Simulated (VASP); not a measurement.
Fe:

```
CELL_PARAMETERS angstrom
0.00000 1.75523 1.75523
1.75523 0.00000 1.75523
1.75523 1.75523 0.00000
ATOMIC_POSITIONS crystal
Fe 0.00000 0.00000 0.00000
```

| Property | Result |
| --- | --- |
| Program | VASP 6.6.1 |
| Task | relaxation of cell and atoms |
| Functional | PBE |
| Potentials or basis | VASP PAW PBE potentials, release 64 (Fe) |
| Cutoff | 600 eV |
| k mesh | 9 × 9 × 9 |
| Occupations | fermi-dirac, width 0.0577 eV |
| Spin | no spin polarisation |

At the start: pressure -13.9 GPa; volume 10.82 Å³/atom.

Task: Where does the relaxation end?

Result: Over 4 steps the energy falls by 26.8 meV/atom and the volume is 10.23 Å³/atom (-5.4 %); space group Fm-3m (No. 225, to 0.05 Å).

Step by step:
| step | energy change (eV) | largest force (eV/Å) | pressure (GPa) | volume (Å³) |
| --- | --- | --- | --- | --- |
| 1 | 0.0000 | 0.0000 | -13.91 | 10.82 |
| 2 | 0.0413 | 0.0000 | 28.90 | 9.41 |
| 3 | -0.0268 | 0.0000 | -0.33 | 10.24 |
| 4 | -0.0268 | 0.0000 | -0.03 | 10.23 |

Final structure:
```cif
data_structure
_symmetry_space_group_name_H-M 'P 1'
_symmetry_Int_Tables_number 1
_cell_length_a 2.4367
_cell_length_b 2.4367
_cell_length_c 2.4367
_cell_angle_alpha 60.000
_cell_angle_beta 60.000
_cell_angle_gamma 60.000
_cell_volume 10.23
loop_
_atom_site_label
_atom_site_type_symbol
_atom_site_fract_x
_atom_site_fract_y
_atom_site_fract_z
_atom_site_occupancy
Fe1 Fe 0.00000 0.00000 0.00000 1
```

Caveat: the run has no spin polarisation.

The PBE cell relaxation behind this took 9.3 s on one MPI rank of Intel Xeon Platinum 8488C (Sapphire Rapids). Launch command: `mpirun -np 1 vasp_std > vasp.out`. The host was shared, so the time is rough.
